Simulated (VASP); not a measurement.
# ZnAu (Pm-3m) in VASP: further runs

ZnAu is run at these levels: PBE, PBEsol; tasks: single point, relaxation of cell and atoms.

Program: VASP 6.6.1. These are calculated values, not measurements. Logs are shortened: lines on timing, memory, paths and dates and some standing lists are left out, and cuts for length are marked.

## 1. The cell of the first run

The structure is cubic, space group Pm-3m (No. 221). The conventional cell has a = 3.186 Å, b = 3.186 Å, c = 3.186 Å, α = 90.00°, β = 90.00°, γ = 90.00°. Au (site symmetry m-3m) has 8 Zn at 2.76 Å and 6 Au at 3.19 Å within 3.6 Å. Within 3.6 Å of Zn (site symmetry m-3m) lie 8 Au at 2.76 Å and 6 Zn at 3.19 Å.

## 2. Single point, PBE

File INCAR:

```
  PREC = Accurate
  ENCUT = 520
  EDIFF = 1E-6
  ISMEAR = -1
  SIGMA = 0.1
  LREAL = False
  LASPH = True
  NELM = 100
  ALGO = Normal
  ISIF = 2
  LWAVE = False
  LCHARG = False
  GGA = PE
  NBANDS = 18
```

File KPOINTS:

```
Automatic mesh
0
Gamma
  10 10 10
```

File POSCAR:

```
ZnAu
1.0
    3.1858916031      0.0000000000      0.0000000000
    0.0000000000      3.1858916031      0.0000000000
    0.0000000000      0.0000000000      3.1858916031
Au Zn
1 1
Direct
    0.0000000000      0.0000000000      0.0000000000
    0.5000000000      0.5000000000      0.5000000000
```

Potentials or basis: VASP PAW PBE potentials, release 64 (Au, Zn).

Launch:

```
$ cat potpaw_PBE.64/Au/POTCAR potpaw_PBE.64/Zn/POTCAR > POTCAR
$ mpirun -np 1 vasp_std > vasp.out
```

OUTCAR:

```text
PREC = Accurate
   ENCUT = 520
   EDIFF = 1E-6
   ISMEAR = -1
   LREAL = False
   LASPH = True
   NELM = 100
   ISIF = 2
   GGA = PE

 ion  position               nearest neighbor table
   1  0.000  0.000  0.000-   2 2.76   2 2.76   2 2.76   2 2.76   2 2.76   2 2.76   2 2.76   2 2.76

   2  0.500  0.500  0.500-   1 2.76   1 2.76   1 2.76   1 2.76   1 2.76   1 2.76   1 2.76   1 2.76

  LATTYP: Found a simple cubic cell.
 ALAT       =     3.1858916031

  Lattice vectors:

 A1 = (   3.1858916031,   0.0000000000,   0.0000000000)
 A2 = (   0.0000000000,   3.1858916031,   0.0000000000)
 A3 = (   0.0000000000,   0.0000000000,   3.1858916031)

Analysis of symmetry for initial positions (statically):
=====================================================================
 Subroutine PRICEL returns:
 Original cell was already a primitive cell.

 Routine SETGRP: Setting up the symmetry group for a
 simple cubic supercell.

 Subroutine GETGRP returns: Found 48 space group operations
 (whereof 48 operations were pure point group operations)
 out of a pool of 48 trial point group operations.

The static configuration has the point symmetry O_h .

Analysis of symmetry for dynamics (positions and initial velocities):
=====================================================================
 Subroutine PRICEL returns:
 Original cell was already a primitive cell.

 Routine SETGRP: Setting up the symmetry group for a
 simple cubic supercell.

 Subroutine GETGRP returns: Found 48 space group operations
 (whereof 48 operations were pure point group operations)
 out of a pool of 48 trial point group operations.

The dynamic configuration has the point symmetry O_h .

 Subroutine INISYM returns: Found 48 space group operations
 (whereof 48 operations are pure point group operations),
 and found     1 'primitive' translations

----------------------------------------------------------------------------------------

                                     Primitive cell

  volume of cell :      32.3365

  direct lattice vectors                    reciprocal lattice vectors
     3.185891603  0.000000000  0.000000000     0.313883874  0.000000000  0.000000000
     0.000000000  3.185891603  0.000000000     0.000000000  0.313883874  0.000000000
     0.000000000  0.000000000  3.185891603     0.000000000  0.000000000  0.313883874

  length of vectors
     3.185891603  3.185891603  3.185891603     0.313883874  0.313883874  0.313883874

  position of ions in fractional coordinates (direct lattice)
     0.000000000  0.000000000  0.000000000
     0.500000000  0.500000000  0.500000000

  ion indices of the primitive-cell ions
   primitive index   ion index
                 1           1
                 2           2

----------------------------------------------------------------------------------------

 KPOINTS: Automatic mesh

Automatic generation of k-mesh.
 Grid dimensions read from file:
 generate k-points for:   10   10   10

 Generating k-lattice:

  Cartesian coordinates                     Fractional coordinates (reciprocal lattice)
     0.031388387  0.000000000  0.000000000     0.100000000  0.000000000  0.000000000
     0.000000000  0.031388387  0.000000000     0.000000000  0.100000000  0.000000000
     0.000000000  0.000000000  0.031388387     0.000000000  0.000000000  0.100000000

  Length of vectors
     0.031388387  0.031388387  0.031388387

  Shift w.r.t. Gamma in fractional coordinates (k-lattice)
     0.000000000  0.000000000  0.000000000

 Subroutine IBZKPT returns following result:
 ===========================================

 Found     56 irreducible k-points:

 Following reciprocal coordinates:
            Coordinates               Weight
  0.000000  0.000000  0.000000      1.000000
  0.100000  0.000000  0.000000      6.000000
  0.200000  0.000000  0.000000      6.000000
  0.300000  0.000000  0.000000      6.000000
  0.400000  0.000000  0.000000      6.000000
  0.500000  0.000000  0.000000      3.000000
[... 16 lines left out ...]
  0.200000  0.100000  0.100000     24.000000
  0.300000  0.100000  0.100000     24.000000
 [... further k-points ...]
   k-points           NKPTS =     56   k-points in BZ     NKDIM =     56   number of bands    NBANDS=     18
   number of dos      NEDOS =    301   number of ions     NIONS =      2
   total plane-waves  NPLWV =  13824
   dimension x,y,z NGX =    24 NGY =   24 NGZ =   24
   dimension x,y,z NGXF=    48 NGYF=   48 NGZF=   48
   ions per type =               1   1
   NGX,Y,Z   is equivalent  to a cutoff of  12.52, 12.52, 12.52 a.u.
   NGXF,Y,Z  is equivalent  to a cutoff of  25.05, 25.05, 25.05 a.u.
 SYSTEM =  unknown system
   PREC   = accura    normal or accurate (medium, high low for compatibility)
   ISTART =      0    job   : 0-new  1-cont  2-samecut
   ICHARG =      2    charge: 1-file 2-atom 10-const
   ISPIN  =      1    spin polarized calculation?
   LNONCOLLINEAR =      F non collinear calculations
   LSORBIT =      F    spin-orbit coupling
   LASPH  =      T    aspherical Exc in radial PAW
   ENCUT  =  520.0 eV  38.22 Ry    6.18 a.u.   5.92  5.92  5.92*2*pi/ulx,y,z
   NELM   =    100;   NELMIN=  2; NELMDL= -5     # of ELM steps
   EDIFF  = 0.1E-05   stopping-criterion for ELM
   LREAL  =      F    real-space projection
   EDIFFG = 0.1E-04   stopping-criterion for IOM
   NSW    =      0    number of steps for IOM
   IBRION =     -1    ionic relax: 0-MD 1-quasi-New 2-CG
   NFREE  =      0    steps in history (QN), initial steepest desc. (CG)
   ISIF   =      2    stress and relaxation
   ISYM   =      2    0-nonsym 1-usesym 2-fastsym
   POTIM  = 0.5000    time-step for ionic-motion
   TEBEG  =    0.0;   TEEND  =   0.0 temperature during run
   PSTRESS=    0.0 pullay stress
   NELECT =      23.0000    total number of electrons
   NUPDOWN=      -1.0000    fix difference up-down
   EMIN   =  10.00;   EMAX   =-10.00  energy-range for DOS
   EFERMI =   0.00;   METHOD = LEGACY
   ISMEAR =    -1;   SIGMA  =   0.10  broadening in eV -4-tet -1-fermi 0-gaus
   EFERMI_NEDOS =   21; number of points for ismear=-14 and -15
   IALGO  =     38    algorithm
   IMIX   =      4    mixing-type and parameters
     AMIX     =   0.40;   BMIX     =  1.00
     AMIX_MAG =   1.60;   BMIX_MAG =  1.00
  volume/ion in A,a.u.               =      16.17       109.11
  Fermi-wavevector in a.u.,A,eV,Ry     =   1.461346  2.761544 29.055687  2.135533
  Thomas-Fermi vector in A             =   2.577689
   LORBIT       =      0    0 simple, 1 ext, 2 COOP (PROOUT), +10 PAW based schemes
   GGA     = PE    functional components
   LHFCALC =     F    Hartree Fock is set to
   AEXX    =    0.0000 exact exchange contribution
   IVDW    =     0    specifies the selected vdW correction
   LEPSILON=     F    determine dielectric tensor
   LRPA    =     F    only Hartree local field effects (RPA)
 non-spin polarized calculation
  energy-cutoff  :      520.00
  volume of cell :       32.34
 maximum number of plane-waves:       912
 NGX is ok and might be reduce to    24

 number of electron      23.0000040 magnetization

 Free energy of the ion-electron system (eV)
  ---------------------------------------------------
  ext. energy  EPLUGINS =         0.00000000
  ---------------------------------------------------
  free energy    TOTEN  =        -4.75834629 eV

  energy without entropy =       -4.74239876  energy(sigma->0) =       -4.75037253

 E-fermi :   6.6389     XC(G=0): -12.1693

 val. band max:        6.5344449608   @ k =   0.5000   0.5000   0.2000
 cond. band min:       6.6549055464   @ k =   0.3000   0.1000   0.1000
 fundamental gap:      0.1204605857
 Fermi energy:         6.6389134840

 k-point     1 :       0.0000    0.0000    0.0000
  band No.  band energies     occupation
      1      -3.6298      2.00000
      2      -1.3064      2.00000
      3      -1.3064      2.00000
      4      -0.6974      2.00000
      5      -0.6974      2.00000
      6      -0.6974      2.00000
[... 10 lines left out ...]
     17      18.5206      0.00000
     18      24.8098      0.00000

 k-point     2 :       0.1000    0.0000    0.0000
  band No.  band energies     occupation
      1      -3.4577      2.00000
      2      -1.2725      2.00000
      3      -1.2596      2.00000
      4      -0.6997      2.00000
      5      -0.6997      2.00000
      6      -0.6845      2.00000
[... 10 lines left out ...]
     17      19.3466      0.00000
     18      24.6104      0.00000

 k-point     3 :       0.2000    0.0000    0.0000
  band No.  band energies     occupation
      1      -2.9559      2.00000
      2      -1.1801      2.00000
      3      -1.1383      2.00000
      4      -0.7047      2.00000
      5      -0.7047      2.00000
      6      -0.6502      2.00000
[... 10 lines left out ...]
     17      21.6693      0.00000
     18      23.6860      0.00000

 k-point     4 :       0.3000    0.0000    0.0000
  band No.  band energies     occupation
      1      -2.1793      2.00000
      2      -1.0567      2.00000
      3      -0.9887      2.00000
      4      -0.7084      2.00000
      5      -0.7084      2.00000
      6      -0.6069      2.00000
[... 375 lines left out ...]
      4      -0.7269      2.00000
      5      -0.7269      2.00000
      6      -0.6335      2.00000
[... 10 lines left out ...]
     17      19.3695      0.00000
     18      23.5729      0.00000

 k-point    23 :       0.2000    0.1000    0.1000
  band No.  band energies     occupation
      1      -2.6434      2.00000
      2      -1.1156      2.00000
      3      -1.0746      2.00000
      4      -0.7502      2.00000
      5      -0.7369      2.00000
      6      -0.6093      2.00000
[... 10 lines left out ...]
     17      21.4117      0.00000
     18      21.6467      0.00000

 k-point    24 :       0.3000    0.1000    0.1000
  band No.  band energies     occupation
      1      -1.9332      2.00000
      2      -1.0161      2.00000
      3      -0.9439      2.00000
      4      -0.7482      2.00000
      5      -0.7259      2.00000
      6      -0.5944      2.00000
[... 10 lines left out ...]
     17      19.3553      0.00000
     18      21.1007      0.00000

 [... further k-points ...]

------------------------ aborting loop because EDIFF is reached ----------------------------------------

  FORCE on cell =-STRESS in cart. coord.  units (eV):
  Direction    XX          YY          ZZ          XY          YZ          ZX
  --------------------------------------------------------------------------------------
  -------------------------------------------------------------------------------------
  Total        0.0070085      0.0070085      0.0070085      0.0000000     -0.0000000      0.0000000
  in kB        0.3472510      0.3472510      0.3472510      0.0000000     -0.0000000      0.0000000
  external PRESSURE =       0.3472510 kB  Pullay stress =       0.0000000 kB

 VOLUME and BASIS-vectors are now :
 -----------------------------------------------------------------------------
  energy-cutoff  :      520.00
  volume of cell :       32.34
      direct lattice vectors                 reciprocal lattice vectors
     3.185891603  0.000000000  0.000000000     0.313883874  0.000000000  0.000000000
     0.000000000  3.185891603  0.000000000     0.000000000  0.313883874  0.000000000
     0.000000000  0.000000000  3.185891603     0.000000000  0.000000000  0.313883874

 POSITION                                       TOTAL-FORCE (eV/Angst)
 -----------------------------------------------------------------------------------
      0.00000      0.00000      0.00000         0.000000      0.000000      0.000000
      1.59295      1.59295      1.59295         0.000000      0.000000      0.000000
 -----------------------------------------------------------------------------------
    total drift:                                0.000000      0.000000     -0.000000

  FREE ENERGIE OF THE ION-ELECTRON SYSTEM (eV)
  ---------------------------------------------------
  free  energy   TOTEN  =        -4.7583462946 eV

  energy  without entropy=       -4.7423987615  energy(sigma->0) =       -4.75037253
```

Run time: 7 s. Hardware: 1 thread of Intel Xeon 8481C, shared host; peak memory 0.16 GiB.

What came out:

* Free energy: -4.7583 eV
* Pressure: 0.0 GPa
* Band gap on the k mesh: zero (an odd number of electrons rules out a gap without spin polarisation)

Levels at points of the mesh, in eV from the Fermi level:
| k point | band 7 | band 8 | band 9 | band 10 | band 11 | band 12 | band 13 | band 14 | band 15 | band 16 |
| --- | --- | --- | --- | --- | --- | --- | --- | --- | --- | --- |
| (0.00, 0.00, 0.00) | -5.29 | -5.29 | -3.68 | -3.68 | -3.68 | 4.96 | 4.96 | 4.96 | 8.41 | 11.88 |
| (0.50, 0.00, 0.00) | -5.58 | -5.32 | -4.77 | -4.77 | -3.81 | -2.37 | 10.36 | 10.90 | 10.90 | 10.93 |
| (0.50, 0.50, 0.00) | -4.94 | -4.02 | -4.02 | -3.12 | -1.82 | -1.82 | 0.72 | 2.29 | 10.22 | 12.56 |
| (0.50, 0.50, 0.50) | -6.18 | -6.18 | -3.07 | -3.07 | 1.31 | 3.37 | 3.73 | 3.73 | 3.73 | 5.72 |

Caveat: spin-orbit coupling is left out, which moves the levels of the heavy elements.

## 3. Single point, PBEsol

This run uses another cell than the first one, of 15.31 Å³/atom.

File INCAR:

```
ALGO     = Normal         # electronic algorithm
EDIFF    = 1E-6           # SCF threshold, eV
ENCUT    = 520            # plane-wave cutoff, eV
GGA      = PS             # functional
ISIF     = 2              # what is computed and relaxed
ISMEAR   = -1             # smearing method
LASPH    = True           # aspherical terms in the spheres
LCHARG   = True           # write CHGCAR
LELF     = True           # ELF
LREAL    = False          # projectors in reciprocal space
LVHAR    = True         
LWAVE    = False          # write WAVECAR
NBANDS   = 18             # bands
NELM     = 80             # most SCF steps
PREC     = Accurate       # precision mode
SIGMA    = 0.1            # smearing width, eV
```

File KPOINTS:

```
k-points
0
Gamma
  10 10 10
```

File POSCAR:

```
ZnAu
1.0
    3.1281791995      0.0000000000      0.0000000000
    0.0000000000      3.1281791995      0.0000000000
    0.0000000000      0.0000000000      3.1281791995
Au Zn
1 1
Direct
    0.0000000000      0.0000000000      0.0000000000
    0.5000000000      0.5000000000      0.5000000000
```

Potentials or basis: VASP PAW PBE potentials, release 64 (Au, Zn).

Launch:

```
$ cat potpaw_PBE.64/Au/POTCAR potpaw_PBE.64/Zn/POTCAR > POTCAR
$ mpirun -np 1 vasp_std > vasp.out
```

It took 7.1 s on 1 thread of Intel Xeon 8481C, shared host; peak memory 0.16 GiB.

It converged, with:

```
Free energy            : -5.9625 eV
Pressure               : 0.1 GPa
Band gap on the k mesh : zero (an odd number of electrons rules out a gap without spin polarisation)
```

Levels at points of the mesh, in eV from the Fermi level:
```csv
k point,band 9,band 10,band 11,band 12,band 13,band 14
"(0.00, 0.00, 0.00)",-3.76,-3.76,-3.76,4.98,4.98,4.98
"(0.50, 0.00, 0.00)",-5.00,-5.00,-3.94,-2.39,10.44,11.22
"(0.50, 0.50, 0.00)",-4.11,-3.17,-2.10,-2.10,0.87,2.60
"(0.50, 0.50, 0.50)",-3.12,-3.12,1.42,3.65,3.74,3.74
```

Caveat: the PAW data sets were made with another functional, which shifts forces and pressure a little; spin-orbit coupling is left out, which moves the levels of the heavy elements.

## 4. Relaxation of cell and atoms, PBE

This run uses another cell than the first one, of 16.05 Å³/atom.

File INCAR:

```
PREC     = Accurate       # precision mode
ENCUT    = 600            # plane-wave cutoff, eV
EDIFF    = 1E-6           # SCF threshold, eV
ISMEAR   = -1             # smearing method
SIGMA    = 0.1            # smearing width, eV
LREAL    = F              # projectors in reciprocal space
LASPH    = T              # aspherical terms in the spheres
NELM     = 60             # most SCF steps
ALGO     = Normal         # electronic algorithm
ISIF     = 3              # what is computed and relaxed
LWAVE    = F              # write WAVECAR
LCHARG   = F              # write CHGCAR
GGA      = PE             # functional
IBRION   = 2              # ionic algorithm
NSW      = 80             # ionic steps
EDIFFG   = -0.01          # ionic threshold
```

File KPOINTS:

```
regular mesh
0
Gamma
  10 10 10
```

File POSCAR:

```
ZnAu
1.0
    3.1779670000      0.0000000000      0.0000000000
    0.0000000000      3.1779670000      0.0000000000
    0.0000000000      0.0000000000      3.1779670000
Au Zn
1 1
Direct
    0.0000000000      0.0000000000      0.0000000000
    0.5000000000      0.5000000000      0.5000000000
```

Launch:

```
$ cat potpaw_PBE.64/Au/POTCAR potpaw_PBE.64/Zn/POTCAR > POTCAR
$ mpirun -np 1 vasp_std > vasp.out
```

Wall time 40 s (1 thread of Intel Xeon 8481C, shared host); peak memory 0.2 GiB.

Results (log left out):

| Property | Result |
| --- | --- |
| Free energy | -4.7579 eV |
| Relaxed volume | 16.19 Å³/atom |
| Relaxed cell | a = 3.187 Å, b = 3.187 Å, c = 3.187 Å, α = 90.00°, β = 90.00°, γ = 90.00° |
| Space group after relaxing (to 0.1 Å) | Pm-3m (No. 221) |
| Energy gained by relaxing | 0.4 meV/atom |
| Ionic steps | 3 |
| Pressure after relaxing | -0.1 GPa |
| Band gap on the k mesh | zero (an odd number of electrons rules out a gap without spin polarisation) |

The path:
```csv
step,energy change (eV),largest force (eV/Å),pressure (GPa),volume (Å³)
1,0.0000,0.0000,0.94,32.10
2,-0.0005,0.0000,-0.67,32.54
3,-0.0009,0.0000,-0.06,32.38
```

Final structure:
```
CELL_PARAMETERS angstrom
3.18717 0.00000 0.00000
0.00000 3.18717 0.00000
0.00000 0.00000 3.18717
ATOMIC_POSITIONS crystal
Au 0.00000 0.00000 0.00000
Zn 0.50000 0.50000 0.50000
```

Levels at points of the mesh, in eV from the Fermi level:
| k point | band 9 | band 10 | band 11 | band 12 | band 13 | band 14 |
| --- | --- | --- | --- | --- | --- | --- |
| (0.00, 0.00, 0.00) | -3.68 | -3.68 | -3.68 | 4.95 | 4.95 | 4.95 |
| (0.50, 0.00, 0.00) | -4.76 | -4.76 | -3.81 | -2.37 | 10.36 | 10.89 |
| (0.50, 0.50, 0.00) | -4.01 | -3.12 | -1.81 | -1.81 | 0.72 | 2.28 |
| (0.50, 0.50, 0.50) | -3.07 | -3.07 | 1.31 | 3.37 | 3.73 | 3.73 |

Caveat: spin-orbit coupling is left out, which moves the levels of the heavy elements. Zero-point motion and thermal expansion aren't in these numbers.

## 5. Summary

| task | level | cell | cutoff (eV) | gap on the mesh (eV) | pressure (GPa) |
| --- | --- | --- | --- | --- | --- |
| single point | PBE | a = 3.186 Å, 2 atoms | 520 | none | 0.0 |
| single point | PBEsol | a = 3.128 Å, 2 atoms | 520 | none | 0.1 |
| relaxation of cell and atoms | PBE | relaxed from a = 3.178 Å, 2 atoms | 600 | none | -0.1 |

Alike in all rows: potentials or basis VASP PAW PBE potentials, release 64 (Au, Zn); no spin polarisation; k mesh 10 × 10 × 10; smearing fermi-dirac 0.1 eV.

Caveats: spin-orbit coupling is left out, which moves the levels of the heavy elements; the PAW data sets were made with another functional, which shifts forces and pressure a little (at least some runs).

Absolute energies hang on the potentials; compare differences alone.

The gap in the log of VASP goes by the Fermi energy; the results here count the filled bands.